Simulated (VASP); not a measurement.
**CO2: single point with PBE+D3(BJ)**

Crystal: CO2.

```
C O
1.0
     4.42669    0.00000    0.00000
     0.00000    4.42669    0.00000
     0.00000    0.00000    4.80898
C O
2 4
Direct
  0.50000 0.50000 0.50000
  0.00000 0.00000 0.00000
  0.31325 0.68675 0.50000
  0.68675 0.31325 0.50000
  0.18675 0.18675 0.00000
  0.81325 0.81325 0.00000
```

| Quantity | Value |
| --- | --- |
| Program | VASP 6.6.1 |
| Task | single point |
| Functional | PBE |
| Dispersion | D3(BJ) |
| Potentials or basis | VASP PAW PBE potentials, release 64 (C, O) |
| Cutoff | 520 eV |
| k mesh | 6 × 6 × 6 |
| Occupations | gaussian, width 0.02 eV |
| Spin | no spin polarisation |

```
Pressure                   : 1.4 GPa
Largest force              : 0.632 eV/Å
Band gap on the k mesh     : 6.53 eV (least direct gap 6.87 eV)
Dispersion energy per atom : -0.065 eV
```

Forces on the atoms (eV/Å):
```
C    0.000  0.000  0.000
C    0.000  0.000  0.000
O   -0.447  0.447  0.000
O    0.447 -0.447  0.000
O    0.447  0.447  0.000
O   -0.447 -0.447  0.000
```

Stress tensor (GPa, compression positive):
```
 2.27  0.00  0.00
 0.00  2.27  0.00
 0.00  0.00 -0.26
```

Levels at points of the mesh, in eV from the valence-band top:
```tsv
k point	band 12	band 13	band 14	band 15	band 16	band 17	band 18	band 19	band 20	band 21
(0.00, 0.00, 0.00)	-3.47	-1.05	-0.36	-0.34	-0.34	6.53	7.70	8.09	8.09	8.97
(0.50, 0.00, 0.00)	-3.73	-0.38	-0.38	-0.36	-0.36	8.18	8.18	8.28	8.28	9.05
(0.50, 0.50, 0.00)	-3.74	-0.48	-0.48	0.00	0.00	8.30	8.30	8.36	8.36	9.61
(0.00, 0.00, 0.50)	-3.74	-0.71	-0.71	-0.35	-0.35	7.94	7.94	8.18	8.18	8.71
(0.50, 0.00, 0.50)	-3.50	-0.65	-0.65	-0.18	-0.18	8.06	8.06	8.49	8.49	9.62
(0.50, 0.50, 0.50)	-3.76	-0.39	-0.39	0.00	0.00	7.85	7.85	8.37	8.37	11.00
```

Wall time 110 s on 1 thread of Intel Xeon 8259CL, with other jobs on the host, peak memory 0.24 GiB.

A k mesh can miss the band edges.
